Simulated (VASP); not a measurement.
# Si (Fd-3m) in VASP: single point with PBE

Aim: the single point of Si with PBE.

Everything below comes from runs of VASP 6.6.1. Logs are shortened: lines on timing, memory, paths and dates and some standing lists are left out, and cuts for length are marked.

**1. The cell of the first run**

Symmetry: Fd-3m, No. 227, cubic system. The conventional cell has a = 5.444 Å, b = 5.444 Å, c = 5.444 Å, α = 90.00°, β = 90.00°, γ = 90.00°. Within 3.1 Å of Si (site symmetry -43m) lie 4 Si at 2.36 Å.

**2. Single point, PBE**

Contents of INCAR:

```
SYSTEM = Si
ALGO = Normal
EDIFF = 1E-6
ENCUT = 500
GGA = PE
GGA_COMPAT = .False.
ISIF = 2
ISMEAR = 0
LASPH = .True.
LCHARG = .False.
LREAL = .False.
LWAVE = .False.
NBANDS = 11
NELM = 120
PREC = Accurate
SIGMA = 0.01
```

Contents of KPOINTS:

```
k-points
0
Gamma
  8 8 8
  0 0 0
```

Contents of POSCAR:

```
Si
1.0
    0.0000000000      2.7221188962      2.7221188962
    2.7221188962      0.0000000000      2.7221188962
    2.7221188962      2.7221188962      0.0000000000
Si
2
Direct
    0.0000000000      0.0000000000      0.0000000000
    0.2500000000      0.2500000000      0.2500000000
```

Potentials or basis: VASP PAW PBE potentials, release 64 (Si).

Launch:

```bash
cat potpaw_PBE.64/Si/POTCAR > POTCAR
mpirun -np 1 vasp_std > vasp.out
```

OUTCAR:

```text
SYSTEM = Si
   EDIFF = 1E-6
   ENCUT = 500
   GGA = PE
   ISIF = 2
   ISMEAR = 0
   LASPH = .True.
   LREAL = .False.
   NELM = 120
   PREC = Accurate

 ion  position               nearest neighbor table
   1  0.000  0.000  0.000-   2 2.36   2 2.36   2 2.36   2 2.36
   2  0.250  0.250  0.250-   1 2.36   1 2.36   1 2.36   1 2.36

  LATTYP: Found a face centered cubic cell.
 ALAT       =     5.4442377924

  Lattice vectors:

 A1 = (   0.0000000000,   2.7221188962,   2.7221188962)
 A2 = (   2.7221188962,   0.0000000000,   2.7221188962)
 A3 = (   2.7221188962,   2.7221188962,   0.0000000000)

Analysis of symmetry for initial positions (statically):
=====================================================================
 Subroutine PRICEL returns:
 Original cell was already a primitive cell.

 Routine SETGRP: Setting up the symmetry group for a
 face centered cubic supercell.

 Subroutine GETGRP returns: Found 48 space group operations
 (whereof 24 operations were pure point group operations)
 out of a pool of 48 trial point group operations.

The static configuration has the point symmetry T_d .
 The point group associated with its full space group is O_h .

Analysis of symmetry for dynamics (positions and initial velocities):
=====================================================================
 Subroutine PRICEL returns:
 Original cell was already a primitive cell.

 Routine SETGRP: Setting up the symmetry group for a
 face centered cubic supercell.

 Subroutine GETGRP returns: Found 48 space group operations
 (whereof 24 operations were pure point group operations)
 out of a pool of 48 trial point group operations.

The dynamic configuration has the point symmetry T_d .
 The point group associated with its full space group is O_h .

 Subroutine INISYM returns: Found 48 space group operations
 (whereof 24 operations are pure point group operations),
 and found     1 'primitive' translations

----------------------------------------------------------------------------------------

                                     Primitive cell

  volume of cell :      40.3414

  direct lattice vectors                    reciprocal lattice vectors
     0.000000000  2.722118896  2.722118896    -0.183680441  0.183680441  0.183680441
     2.722118896  0.000000000  2.722118896     0.183680441 -0.183680441  0.183680441
     2.722118896  2.722118896  0.000000000     0.183680441  0.183680441 -0.183680441

  length of vectors
     3.849657461  3.849657461  3.849657461     0.318143857  0.318143857  0.318143857

  position of ions in fractional coordinates (direct lattice)
     0.000000000  0.000000000  0.000000000
     0.250000000  0.250000000  0.250000000

  ion indices of the primitive-cell ions
   primitive index   ion index
                 1           1
                 2           2

----------------------------------------------------------------------------------------

 KPOINTS: k-points

Automatic generation of k-mesh.
 Grid dimensions read from file:
 generate k-points for:    8    8    8

 Generating k-lattice:

  Cartesian coordinates                     Fractional coordinates (reciprocal lattice)
    -0.022960055  0.022960055  0.022960055     0.125000000  0.000000000  0.000000000
     0.022960055 -0.022960055  0.022960055     0.000000000  0.125000000  0.000000000
     0.022960055  0.022960055 -0.022960055     0.000000000  0.000000000  0.125000000

  Length of vectors
     0.039767982  0.039767982  0.039767982

  Shift w.r.t. Gamma in fractional coordinates (k-lattice)
     0.000000000  0.000000000  0.000000000

 Subroutine IBZKPT returns following result:
 ===========================================

 Found     29 irreducible k-points:

 Following reciprocal coordinates:
            Coordinates               Weight
  0.000000  0.000000  0.000000      1.000000
  0.125000  0.000000  0.000000      8.000000
  0.250000  0.000000  0.000000      8.000000
  0.375000  0.000000  0.000000      8.000000
  0.500000  0.000000  0.000000      4.000000
  0.125000  0.125000  0.000000      6.000000
[... 16 lines left out ...]
  0.500000  0.250000  0.125000     48.000000
 -0.375000  0.250000  0.125000     24.000000
 [... further k-points ...]
   k-points           NKPTS =     29   k-points in BZ     NKDIM =     29   number of bands    NBANDS=     11
   number of dos      NEDOS =    301   number of ions     NIONS =      2
   total plane-waves  NPLWV =  21952
   dimension x,y,z NGX =    28 NGY =   28 NGZ =   28
   dimension x,y,z NGXF=    56 NGYF=   56 NGZF=   56
   ions per type =               2
   NGX,Y,Z   is equivalent  to a cutoff of  12.09, 12.09, 12.09 a.u.
   NGXF,Y,Z  is equivalent  to a cutoff of  24.18, 24.18, 24.18 a.u.
 SYSTEM =  Si
   PREC   = accura    normal or accurate (medium, high low for compatibility)
   ISTART =      0    job   : 0-new  1-cont  2-samecut
   ICHARG =      2    charge: 1-file 2-atom 10-const
   ISPIN  =      1    spin polarized calculation?
   LNONCOLLINEAR =      F non collinear calculations
   LSORBIT =      F    spin-orbit coupling
   LASPH  =      T    aspherical Exc in radial PAW
   ENCUT  =  500.0 eV  36.75 Ry    6.06 a.u.   7.02  7.02  7.02*2*pi/ulx,y,z
   NELM   =    120;   NELMIN=  2; NELMDL= -5     # of ELM steps
   EDIFF  = 0.1E-05   stopping-criterion for ELM
   LREAL  =      F    real-space projection
   EDIFFG = 0.1E-04   stopping-criterion for IOM
   NSW    =      0    number of steps for IOM
   IBRION =     -1    ionic relax: 0-MD 1-quasi-New 2-CG
   NFREE  =      0    steps in history (QN), initial steepest desc. (CG)
   ISIF   =      2    stress and relaxation
   ISYM   =      2    0-nonsym 1-usesym 2-fastsym
   POTIM  = 0.5000    time-step for ionic-motion
   TEBEG  =    0.0;   TEEND  =   0.0 temperature during run
   PSTRESS=    0.0 pullay stress
   NELECT =       8.0000    total number of electrons
   NUPDOWN=      -1.0000    fix difference up-down
   EMIN   =  10.00;   EMAX   =-10.00  energy-range for DOS
   EFERMI =   0.00;   METHOD = LEGACY
   ISMEAR =     0;   SIGMA  =   0.01  broadening in eV -4-tet -1-fermi 0-gaus
   EFERMI_NEDOS =   21; number of points for ismear=-14 and -15
   IALGO  =     38    algorithm
   IMIX   =      4    mixing-type and parameters
     AMIX     =   0.40;   BMIX     =  1.00
     AMIX_MAG =   1.60;   BMIX_MAG =  1.00
  volume/ion in A,a.u.               =      20.17       136.12
  Fermi-wavevector in a.u.,A,eV,Ry     =   0.954672  1.804069 12.400344  0.911400
  Thomas-Fermi vector in A             =   2.083440
   LORBIT       =      0    0 simple, 1 ext, 2 COOP (PROOUT), +10 PAW based schemes
   GGA     = PE    functional components
   LHFCALC =     F    Hartree Fock is set to
   AEXX    =    0.0000 exact exchange contribution
   IVDW    =     0    specifies the selected vdW correction
   LEPSILON=     F    determine dielectric tensor
   LRPA    =     F    only Hartree local field effects (RPA)
 non-spin polarized calculation
 Gauss-broadening in eV      SIGMA  =   0.01
  energy-cutoff  :      500.00
  volume of cell :       40.34
 maximum number of plane-waves:      1036
   NGX = 13   NGY = 13   NGZ = 13

 number of electron       8.0000001 magnetization

 Free energy of the ion-electron system (eV)
  ---------------------------------------------------
  ext. energy  EPLUGINS =         0.00000000
  ---------------------------------------------------
  free energy    TOTEN  =       -10.84396484 eV

  energy without entropy =      -10.84396484  energy(sigma->0) =      -10.84396484

 E-fermi :   5.7922     XC(G=0):  -9.3792

 val. band max:        5.7518610574   @ k =   0.0000   0.0000   0.0000
 cond. band min:       6.3800828050   @ k =   0.3750   0.3750   0.0000
 fundamental gap:      0.6282217477
 Fermi energy:         5.7921991687

 k-point     1 :       0.0000    0.0000    0.0000
  band No.  band energies     occupation
      1      -6.1546      2.00000
      2       5.7519      2.00000
      3       5.7519      2.00000
      4       5.7519      2.00000
      5       8.3140      0.00000
      6       8.3140      0.00000
      7       8.3140      0.00000
      8       9.0397      0.00000
      9      13.4675      0.00000
     10      13.4675      0.00000
     11      13.6817      0.00000

 k-point     2 :       0.1250    0.0000    0.0000
  band No.  band energies     occupation
      1      -5.9517      2.00000
      2       4.1574      2.00000
      3       5.4655      2.00000
      4       5.4655      2.00000
      5       8.2352      0.00000
      6       8.7350      0.00000
      7       8.7350      0.00000
      8      10.4021      0.00000
      9      12.9891      0.00000
     10      12.9891      0.00000
     11      14.4645      0.00000

 k-point     3 :       0.2500    0.0000    0.0000
  band No.  band energies     occupation
      1      -5.3601      2.00000
      2       1.8415      2.00000
      3       4.9981      2.00000
      4       4.9981      2.00000
      5       7.7578      0.00000
      6       9.2527      0.00000
      7       9.2527      0.00000
      8      12.6138      0.00000
      9      12.9439      0.00000
     10      12.9439      0.00000
     11      14.7239      0.00000

 k-point     4 :       0.3750    0.0000    0.0000
  band No.  band energies     occupation
      1      -4.4733      2.00000
      2      -0.1655      2.00000
      3       4.6729      2.00000
      4       4.6729      2.00000
      5       7.3938      0.00000
      6       9.2039      0.00000
      7       9.2039      0.00000
      8      13.6197      0.00000
      9      14.3182      0.00000
     10      14.3182      0.00000
     11      15.3794      0.00000
[... 239 lines left out ...]
 k-point    22 :       0.3750    0.2500    0.1250
  band No.  band energies     occupation
      1      -4.8339      2.00000
      2       1.4722      2.00000
      3       3.0623      2.00000
      4       4.3353      2.00000
      5       8.1985      0.00000
      6       9.6300      0.00000
      7       9.9481      0.00000
      8      11.2322      0.00000
      9      13.5147      0.00000
     10      15.9533      0.00000
     11      16.7978      0.00000

 k-point    23 :       0.5000    0.2500    0.1250
  band No.  band energies     occupation
      1      -3.9523      2.00000
      2      -0.0679      2.00000
      3       2.4559      2.00000
      4       3.8390      2.00000
      5       8.6255      0.00000
      6       9.2979      0.00000
      7      10.7568      0.00000
      8      11.6673      0.00000
      9      14.7412      0.00000
     10      15.4479      0.00000
     11      17.7177      0.00000

 k-point    24 :      -0.3750    0.2500    0.1250
  band No.  band energies     occupation
      1      -3.3065      2.00000
      2      -1.0038      2.00000
      3       2.3262      2.00000
      4       3.6118      2.00000
      5       8.8049      0.00000
      6       8.8889      0.00000
      7      11.6408      0.00000
      8      12.8502      0.00000
      9      13.1177      0.00000
     10      16.3077      0.00000
     11      17.4000      0.00000

 [... further k-points ...]
[... 5 lines left out ...]
  --------------------------------------------------------------------------------------
  -------------------------------------------------------------------------------------
  Total        0.3113707      0.3113707      0.3113707      0.0000000      0.0000000      0.0000000
  in kB       12.3662238     12.3662238     12.3662238      0.0000000      0.0000000      0.0000000
  external PRESSURE =      12.3662238 kB  Pullay stress =       0.0000000 kB

 VOLUME and BASIS-vectors are now :
 -----------------------------------------------------------------------------
  energy-cutoff  :      500.00
  volume of cell :       40.34
      direct lattice vectors                 reciprocal lattice vectors
     0.000000000  2.722118896  2.722118896    -0.183680441  0.183680441  0.183680441
     2.722118896  0.000000000  2.722118896     0.183680441 -0.183680441  0.183680441
     2.722118896  2.722118896  0.000000000     0.183680441  0.183680441 -0.183680441

 POSITION                                       TOTAL-FORCE (eV/Angst)
 -----------------------------------------------------------------------------------
      0.00000      0.00000      0.00000        -0.000000     -0.000000     -0.000000
      1.36106      1.36106      1.36106         0.000000      0.000000      0.000000
 -----------------------------------------------------------------------------------
    total drift:                                0.000000      0.000000     -0.000000

  FREE ENERGIE OF THE ION-ELECTRON SYSTEM (eV)
  ---------------------------------------------------
  free  energy   TOTEN  =       -10.8439648396 eV

  energy  without entropy=      -10.8439648396  energy(sigma->0) =      -10.84396484
```

Wall time 7.6 s (1 thread of Intel Xeon Platinum 8375C at 2.90GHz (Ice Lake), shared host); peak memory 0.15 GiB.

What came out:

```
Free energy            : -10.8440 eV
Pressure               : 1.2 GPa
Band gap on the k mesh : 0.63 eV, indirect (least direct gap 2.56 eV)
```

A k mesh can miss the band edges. Expect the measured gap to be larger: semilocal functionals such as PBE lack the derivative discontinuity.
